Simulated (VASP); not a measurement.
# WS2 in VASP: further runs

WS2 is run at these levels: PBE; tasks: electric field gradients.

Everything below comes from runs of VASP 6.6.1. Logs are shortened: lines on timing, memory, paths and dates and some standing lists are left out, and cuts for length are marked.

### Step 1. The cell of the first run

The typed cell holds 3 atoms: a = 6.376 Å, b = 6.445 Å, c = 6.463 Å, α = 28.57°, β = 28.22°, γ = 28.52°.

### Step 2. Electric field gradients, PBE (equal xy, yz and zx shear strains of -2 %)

Input file INCAR:

```
ALGO = Normal
EDIFF = 1E-8
ENCUT = 520
GGA = PE
ISIF = 2
ISMEAR = -1
KPAR = 4
LASPH = True
LCHARG = False
LEFG = True
LREAL = False
LWAVE = False
NBANDS = 20
NELM = 100
PREC = Accurate
SIGMA = 0.08
```

Input file KPOINTS:

```
k-points
0
Gamma
  13 13 13
```

Input file POSCAR:

```
WS2
1.0
    1.5082507213      0.8342129931      6.1384236332
   -1.6497500473      0.8657930007      6.1700036409
   -0.0434005741     -1.8849058938      6.1815627259
W S
1 2
Direct
    0.0000000000      0.0000000000      0.0000000000
    0.7503000000      0.7503000000      0.7503000000
    0.5810000000      0.5810000000      0.5810000000
```

Potentials or basis: VASP PAW PBE potentials, release 64 (W_sv, S).

The run is started by

```sh
$ cat potpaw_PBE.64/W_sv/POTCAR potpaw_PBE.64/S/POTCAR > POTCAR
$ mpirun -np 4 vasp_std > vasp.out
```

OUTCAR:

```text
EDIFF = 1E-8
   ENCUT = 520
   GGA = PE
   ISIF = 2
   ISMEAR = -1
   LASPH = True
   LREAL = False
   NELM = 100
   PREC = Accurate

 ion  position               nearest neighbor table
   1  0.000  0.000  0.000-   2 2.35   3 2.39   2 2.41   2 2.41   3 2.42   3 2.44
   2  0.750  0.750  0.750-   1 2.35   1 2.41   1 2.41
   3  0.581  0.581  0.581-   1 2.39   1 2.42   1 2.44

  LATTYP: Found a triclinic cell.
 ALAT       =     3.1583165529
 B/A-ratio  =     1.0085784349
 C/A-ratio  =     2.0187374207
 COS(alpha) =     0.0098014636
 COS(beta)  =     0.2255995890
 COS(gamma) =     0.5128311706

  Lattice vectors:

 A1 = (  -3.1580007686,   0.0315800076,   0.0315800077)
 A2 = (  -1.6063494732,   2.7506988945,  -0.0115590850)
 A3 = (  -1.5082507213,  -0.8342129931,  -6.1384236332)

Analysis of symmetry for initial positions (statically):
=====================================================================
 Subroutine PRICEL returns:
 Original cell was already a primitive cell.

 Routine SETGRP: Setting up the symmetry group for a
 triclinic supercell.

 Subroutine GETGRP returns: Found  1 space group operations
 (whereof  1 operations were pure point group operations)
 out of a pool of  2 trial point group operations.

The static configuration has the point symmetry C_1 .

Analysis of symmetry for dynamics (positions and initial velocities):
=====================================================================
 Subroutine PRICEL returns:
 Original cell was already a primitive cell.

 Routine SETGRP: Setting up the symmetry group for a
 triclinic supercell.

 Subroutine GETGRP returns: Found  1 space group operations
 (whereof  1 operations were pure point group operations)
 out of a pool of  2 trial point group operations.

The dynamic configuration has the point symmetry C_1 .

 Subroutine INISYM returns: Found  1 space group operations
 (whereof  1 operations are pure point group operations),
 and found     1 'primitive' translations

----------------------------------------------------------------------------------------

                                     Primitive cell

  volume of cell :      53.2156

  direct lattice vectors                    reciprocal lattice vectors
     1.508250721  0.834212993  6.138423633     0.319113479  0.186603986  0.059140492
    -1.649750047  0.865793001  6.170003641    -0.314326557  0.180205602  0.052742108
    -0.043400574 -1.884905894  6.181562726    -0.003147702 -0.365170369  0.050400137

  length of vectors
     6.375811812  6.445170104  6.462698475     0.374368880  0.366137916  0.368645467

  position of ions in fractional coordinates (direct lattice)
     0.000000000  0.000000000  0.000000000
     0.750300000  0.750300000  0.750300000
     0.581000000  0.581000000  0.581000000

  ion indices of the primitive-cell ions
   primitive index   ion index
                 1           1
                 2           2
                 3           3

----------------------------------------------------------------------------------------

 KPOINTS: k-points

Automatic generation of k-mesh.
 Grid dimensions read from file:
 generate k-points for:   13   13   13

 Generating k-lattice:

  Cartesian coordinates                     Fractional coordinates (reciprocal lattice)
     0.024547191  0.014354153  0.004549269     0.076923077  0.000000000  0.000000000
    -0.024178966  0.013861969  0.004057085     0.000000000  0.076923077  0.000000000
    -0.000242131 -0.028090028  0.003876934     0.000000000  0.000000000  0.076923077

  Length of vectors
     0.028797606  0.028164455  0.028357344

  Shift w.r.t. Gamma in fractional coordinates (k-lattice)
     0.000000000  0.000000000  0.000000000

 Subroutine IBZKPT returns following result:
 ===========================================

 Found   1099 irreducible k-points:

 Following reciprocal coordinates:
            Coordinates               Weight
  0.000000  0.000000  0.000000      1.000000
  0.076923 -0.000000  0.000000      2.000000
  0.153846 -0.000000 -0.000000      2.000000
  0.230769 -0.000000  0.000000      2.000000
  0.307692 -0.000000 -0.000000      2.000000
  0.384615 -0.000000 -0.000000      2.000000
[... 16 lines left out ...]
  0.153846  0.153846 -0.000000      2.000000
  0.230769  0.153846  0.000000      2.000000
 [... further k-points ...]
   k-points           NKPTS =   1099   k-points in BZ     NKDIM =   1099   number of bands    NBANDS=     20
   number of dos      NEDOS =    301   number of ions     NIONS =      3
   total plane-waves  NPLWV = 110592
   dimension x,y,z NGX =    48 NGY =   48 NGZ =   48
   dimension x,y,z NGXF=    96 NGYF=   96 NGZF=   96
   ions per type =               1   2
   NGX,Y,Z   is equivalent  to a cutoff of  12.52, 12.38, 12.35 a.u.
   NGXF,Y,Z  is equivalent  to a cutoff of  25.03, 24.76, 24.69 a.u.
 SYSTEM =  unknown system
   PREC   = accura    normal or accurate (medium, high low for compatibility)
   ISTART =      0    job   : 0-new  1-cont  2-samecut
   ICHARG =      2    charge: 1-file 2-atom 10-const
   ISPIN  =      1    spin polarized calculation?
   LNONCOLLINEAR =      F non collinear calculations
   LSORBIT =      F    spin-orbit coupling
   LASPH  =      T    aspherical Exc in radial PAW
   ENCUT  =  520.0 eV  38.22 Ry    6.18 a.u.  11.85 11.98 12.02*2*pi/ulx,y,z
   NELM   =    100;   NELMIN=  2; NELMDL= -5     # of ELM steps
   EDIFF  = 0.1E-07   stopping-criterion for ELM
   LREAL  =      F    real-space projection
   EDIFFG = 0.1E-06   stopping-criterion for IOM
   NSW    =      0    number of steps for IOM
   IBRION =     -1    ionic relax: 0-MD 1-quasi-New 2-CG
   NFREE  =      0    steps in history (QN), initial steepest desc. (CG)
   ISIF   =      2    stress and relaxation
   ISYM   =      2    0-nonsym 1-usesym 2-fastsym
   POTIM  = 0.5000    time-step for ionic-motion
   TEBEG  =    0.0;   TEEND  =   0.0 temperature during run
   PSTRESS=    0.0 pullay stress
   NELECT =      26.0000    total number of electrons
   NUPDOWN=      -1.0000    fix difference up-down
   EMIN   =  10.00;   EMAX   =-10.00  energy-range for DOS
   EFERMI =   0.00;   METHOD = LEGACY
   ISMEAR =    -1;   SIGMA  =   0.08  broadening in eV -4-tet -1-fermi 0-gaus
   EFERMI_NEDOS =   21; number of points for ismear=-14 and -15
   IALGO  =     38    algorithm
   IMIX   =      4    mixing-type and parameters
     AMIX     =   0.40;   BMIX     =  1.00
     AMIX_MAG =   1.60;   BMIX_MAG =  1.00
  volume/ion in A,a.u.               =      17.74       119.71
  Fermi-wavevector in a.u.,A,eV,Ry     =   1.289396  2.436604 22.620242  1.662541
  Thomas-Fermi vector in A             =   2.421291
   LORBIT       =      0    0 simple, 1 ext, 2 COOP (PROOUT), +10 PAW based schemes
   GGA     = PE    functional components
   LHFCALC =     F    Hartree Fock is set to
   AEXX    =    0.0000 exact exchange contribution
   IVDW    =     0    specifies the selected vdW correction
   LEPSILON=     F    determine dielectric tensor
   LRPA    =     F    only Hartree local field effects (RPA)
 non-spin polarized calculation
  energy-cutoff  :      520.00
  volume of cell :       53.22
 maximum number of plane-waves:      1451
   NGX = 23   NGY = 23   NGZ = 23

 number of electron      26.0000001 magnetization

 Free energy of the ion-electron system (eV)
  ---------------------------------------------------
  ext. energy  EPLUGINS =         0.00000000
  ---------------------------------------------------
  free energy    TOTEN  =       -23.57709521 eV

  energy without entropy =      -23.57706993  energy(sigma->0) =      -23.57708257

 E-fermi :   7.9490     XC(G=0): -10.9442

 val. band max:        7.4985088540   @ k =   0.4615   0.4615   0.4615
 cond. band min:       8.5634017375   @ k =  -0.0000  -0.1538   0.1538
 fundamental gap:      1.0648928835
 Fermi energy:         7.9489879932

 k-point     1 :       0.0000    0.0000    0.0000
  band No.  band energies     occupation
      1     -67.1346      2.00000
      2     -31.3970      2.00000
      3     -31.2375      2.00000
      4     -31.2050      2.00000
      5      -8.1631      2.00000
      6      -6.1723      2.00000
[... 12 lines left out ...]
     19      15.3572      0.00000
     20      16.0203      0.00000
[... 507 lines left out ...]
 k-point    24 :       0.2308    0.1538    0.0000
  band No.  band energies     occupation
      1     -67.1276      2.00000
      2     -31.3724      2.00000
      3     -31.3469      2.00000
      4     -31.2621      2.00000
      5      -7.4549      2.00000
      6      -6.0210      2.00000
[... 12 lines left out ...]
     19      15.9498      0.00000
     20      16.3141      0.00000

 [... further k-points ...]
[... 5 lines left out ...]
  --------------------------------------------------------------------------------------
  -------------------------------------------------------------------------------------
  Total        1.5720604      1.4948476      1.7071608      0.7602253      1.0594176      1.1081299
  in kB       47.3304316     45.0057659     51.3979357     22.8883005     31.8961611     33.3627552
  external PRESSURE =      47.9113777 kB  Pullay stress =       0.0000000 kB

 VOLUME and BASIS-vectors are now :
 -----------------------------------------------------------------------------
  energy-cutoff  :      520.00
  volume of cell :       53.22
      direct lattice vectors                 reciprocal lattice vectors
     1.508250721  0.834212993  6.138423633     0.319113479  0.186603986  0.059140492
    -1.649750047  0.865793001  6.170003641    -0.314326557  0.180205602  0.052742108
    -0.043400574 -1.884905894  6.181562726    -0.003147702 -0.365170369  0.050400137

 POSITION                                       TOTAL-FORCE (eV/Angst)
 -----------------------------------------------------------------------------------
      0.00000      0.00000      0.00000        -0.212835     -0.032780     -0.644318
     -0.13873     -0.13873     13.87304         0.436132      0.339709      0.556080
     -0.10743     -0.10743     10.74268        -0.223297     -0.306929      0.088237
 -----------------------------------------------------------------------------------
    total drift:                                0.000013      0.000111      0.000110

  FREE ENERGIE OF THE ION-ELECTRON SYSTEM (eV)
  ---------------------------------------------------
  free  energy   TOTEN  =       -23.5770952109 eV

  energy  without entropy=      -23.5770699325  energy(sigma->0) =      -23.57708257

 Electric field gradients (V/A^2)
---------------------------------------------------------------------
 ion       V_xx      V_yy      V_zz      V_xy      V_xz      V_yz
---------------------------------------------------------------------
   1      76.754    76.367  -153.121   -24.619   -40.678   -39.649
   2      22.051    26.736   -48.786    -3.726    -6.813    -5.269
   3      22.536    18.350   -40.886     0.732    -3.800    -5.126
---------------------------------------------------------------------

 Electric field gradients after diagonalization (V/A^2)
 (convention: |V_zz| > |V_xx| > |V_yy|)
----------------------------------------------------------------------
 ion       V_xx      V_yy      V_zz     asymmetry (V_yy - V_xx)/ V_zz
----------------------------------------------------------------------
   1     101.185    66.620  -167.804       0.206
   2      28.820    21.026   -49.845       0.156
   3      23.015    18.528   -41.542       0.108
----------------------------------------------------------------------

           NMR quadrupolar parameters

 Cq : quadrupolar parameter    Cq=e*Q*V_zz/h
 eta: asymmetry parameters     (V_yy - V_xx)/ V_zz
 Q  : nuclear electric quadrupole moment in mb (millibarn)
----------------------------------------------------------------------
 ion       Cq(MHz)       eta       Q (mb)
----------------------------------------------------------------------
   1      -0.406       0.206       1.000
   2      -0.121       0.156       1.000
   3      -0.100       0.108       1.000
----------------------------------------------------------------------
```

Run time: 25 min. Hardware: 4 MPI ranks of Oxide Virtual Turin-like, shared host; peak memory 1.1 GiB.

Results:

```
Free energy                             : -23.5771 eV
Pressure                                : 4.8 GPa
Largest force                           : 0.784 eV/Å
Band gap on the k mesh                  : 1.06 eV (least direct gap 2.04 eV)
Largest electric field gradient by atom : W -167.8; S -49.8, -41.5 V/Å²
```

Forces on the atoms (eV/Å):
```
W   -0.213 -0.033 -0.644
S    0.436  0.340  0.556
S   -0.223 -0.307  0.088
```

Electric field gradients, principal values (V/Å²):
```csv
atom,least,middle,greatest (by size)
1 W,66.620,101.185,-167.804
2 S,21.026,28.820,-49.845
3 S,18.528,23.015,-41.542
```

Caveat: the cell differs from its parent crystal (equal xy, yz and zx shear strains of -2 %); the cell stands under pressure; without QUAD_EFG the Cq values of the log hold for a quadrupole moment of 1 mb, not for the nuclei; spin-orbit coupling is left out, which moves the levels of the heavy elements. A k mesh can miss the band edges.

### Step 3. Electric field gradients, PBE (equal xx and yy strain of -3 %)

Input file INCAR:

```
SYSTEM = WS2
PREC = Accurate
ENCUT = 520
EDIFF = 1E-8
ISMEAR = -1
SIGMA = 0.08
LREAL = .False.
LASPH = .True.
NELM = 60
ALGO = Normal
ISIF = 2
LWAVE = .False.
LCHARG = .False.
GGA = PE
LEFG = .True.
NBANDS = 20
```

Input file KPOINTS:

```
Automatic mesh
0
Gamma
  13 13 13
  0 0 0
```

Input file POSCAR:

```
WS2
1.0
    1.5316303728      0.8842872080      6.1633300000
   -1.5316303728      0.8842872080      6.1633300000
    0.0000000000     -1.7685744160      6.1633300000
W S
1 2
Direct
    0.0000000000      0.0000000000      0.0000000000
    0.7503000000      0.7503000000      0.7503000000
    0.5810000000      0.5810000000      0.5810000000
```

Potentials or basis: VASP PAW PBE potentials, release 64 (W_sv, S).

The run is started by

```sh
$ cat potpaw_PBE.64/W_sv/POTCAR potpaw_PBE.64/S/POTCAR > POTCAR
$ mpirun -np 1 vasp_std > vasp.out
```

OUTCAR:

```text
SYSTEM = WS2
   PREC = Accurate
   ENCUT = 520
   EDIFF = 1E-8
   ISMEAR = -1
   LREAL = .False.
   LASPH = .True.
   NELM = 60
   ISIF = 2
   GGA = PE

 ion  position               nearest neighbor table
   1  0.000  0.000  0.000-   2 2.35   2 2.35   2 2.35   3 2.37   3 2.37   3 2.37
   2  0.750  0.750  0.750-   1 2.35   1 2.35   1 2.35
   3  0.581  0.581  0.581-   1 2.37   1 2.37   1 2.37

  LATTYP: Found a trigonal (rhomboedric) cell.
 ALAT       =     6.4120583399
 COS(alpha) =     0.8858849288

  Lattice vectors:

 A1 = (   1.5316303728,   0.8842872080,   6.1633300000)
 A2 = (  -1.5316303728,   0.8842872080,   6.1633300000)
 A3 = (   0.0000000000,  -1.7685744160,   6.1633300000)

Analysis of symmetry for initial positions (statically):
=====================================================================
 Subroutine PRICEL returns:
 Original cell was already a primitive cell.

 Routine SETGRP: Setting up the symmetry group for a
 trigonal (rhombohedral) supercell.

 Subroutine GETGRP returns: Found  6 space group operations
 (whereof  6 operations were pure point group operations)
 out of a pool of 12 trial point group operations.

The static configuration has the point symmetry C_3v.

Analysis of symmetry for dynamics (positions and initial velocities):
=====================================================================
 Subroutine PRICEL returns:
 Original cell was already a primitive cell.

 Routine SETGRP: Setting up the symmetry group for a
 trigonal (rhombohedral) supercell.

 Subroutine GETGRP returns: Found  6 space group operations
 (whereof  6 operations were pure point group operations)
[... 157 lines left out ...]

 k-point     1 :       0.0000    0.0000    0.0000
  band No.  band energies     occupation
      1     -66.2345      2.00000
      2     -30.5946      2.00000
      3     -30.3028      2.00000
      4     -30.3028      2.00000
      5      -7.8499      2.00000
      6      -5.7503      2.00000
[... 541 lines left out ...]
     19      16.1843      0.00000
     20      16.8889      0.00000

 [... further k-points ...]
[... 5 lines left out ...]
  --------------------------------------------------------------------------------------
  -------------------------------------------------------------------------------------
  Total        5.6209860      5.6209860      4.1693174      0.0000000      0.0000000      0.0000000
  in kB      179.8080384    179.8080384    133.3710466      0.0000000      0.0000000      0.0000000
  external PRESSURE =     164.3290411 kB  Pullay stress =       0.0000000 kB

 VOLUME and BASIS-vectors are now :
 -----------------------------------------------------------------------------
  energy-cutoff  :      520.00
  volume of cell :       50.09
      direct lattice vectors                 reciprocal lattice vectors
     1.531630373  0.884287208  6.163330000     0.326449520  0.188475718  0.054083318
    -1.531630373  0.884287208  6.163330000    -0.326449520  0.188475718  0.054083318
     0.000000000 -1.768574416  6.163330000     0.000000000 -0.376951436  0.054083318

 POSITION                                       TOTAL-FORCE (eV/Angst)
 -----------------------------------------------------------------------------------
      0.00000      0.00000      0.00000         0.000000     -0.000000     -0.702910
      0.00000      0.00000     13.87304         0.000000      0.000000      1.328827
      0.00000      0.00000     10.74268         0.000000     -0.000000     -0.625917
 -----------------------------------------------------------------------------------
    total drift:                                0.000000      0.000000      0.000047

  FREE ENERGIE OF THE ION-ELECTRON SYSTEM (eV)
  ---------------------------------------------------
  free  energy   TOTEN  =       -23.3927353837 eV

  energy  without entropy=      -23.3927196233  energy(sigma->0) =      -23.39272750

 Electric field gradients (V/A^2)
---------------------------------------------------------------------
 ion       V_xx      V_yy      V_zz      V_xy      V_xz      V_yz
---------------------------------------------------------------------
   1      74.074    74.074  -148.147     0.000     0.000    -0.000
   2      23.567    23.567   -47.133    -0.000    -0.000    -0.000
   3      19.481    19.481   -38.962    -0.000     0.000     0.000
---------------------------------------------------------------------

 Electric field gradients after diagonalization (V/A^2)
 (convention: |V_zz| > |V_xx| > |V_yy|)
----------------------------------------------------------------------
 ion       V_xx      V_yy      V_zz     asymmetry (V_yy - V_xx)/ V_zz
----------------------------------------------------------------------
   1      74.074    74.074  -148.147       0.000
   2      23.567    23.567   -47.133       0.000
   3      19.481    19.481   -38.962       0.000
----------------------------------------------------------------------

           NMR quadrupolar parameters

 Cq : quadrupolar parameter    Cq=e*Q*V_zz/h
 eta: asymmetry parameters     (V_yy - V_xx)/ V_zz
 Q  : nuclear electric quadrupole moment in mb (millibarn)
----------------------------------------------------------------------
 ion       Cq(MHz)       eta       Q (mb)
----------------------------------------------------------------------
   1      -0.358       0.000       1.000
   2      -0.114       0.000       1.000
   3      -0.094       0.000       1.000
----------------------------------------------------------------------
```

It took 14 min on 1 thread of Oxide Virtual Turin-like, shared host; peak memory 0.44 GiB.

What came out:

- Free energy: -23.3927 eV
- Pressure: 16.4 GPa
- Largest force: 1.329 eV/Å
- Band gap on the k mesh: 1.15 eV (least direct gap 2.48 eV)
- Largest electric field gradient by atom: W -148.1; S -47.1, -39.0 V/Å²

Forces on the atoms (eV/Å):
```
W    0.000  0.000 -0.703
S    0.000  0.000  1.329
S    0.000  0.000 -0.626
```

Electric field gradients, principal values (V/Å²):
| atom | least | middle | greatest (by size) |
| --- | --- | --- | --- |
| 1 W | 74.074 | 74.074 | -148.147 |
| 2 S | 23.567 | 23.567 | -47.133 |
| 3 S | 19.481 | 19.481 | -38.962 |

Caveat: the cell differs from its parent crystal (equal xx and yy strain of -3 %); the cell stands under pressure; without QUAD_EFG the Cq values of the log hold for a quadrupole moment of 1 mb, not for the nuclei; spin-orbit coupling is left out, which moves the levels of the heavy elements; forces of over 1 eV/Å act on the atoms, so gaps and moduli don't describe the material at rest.
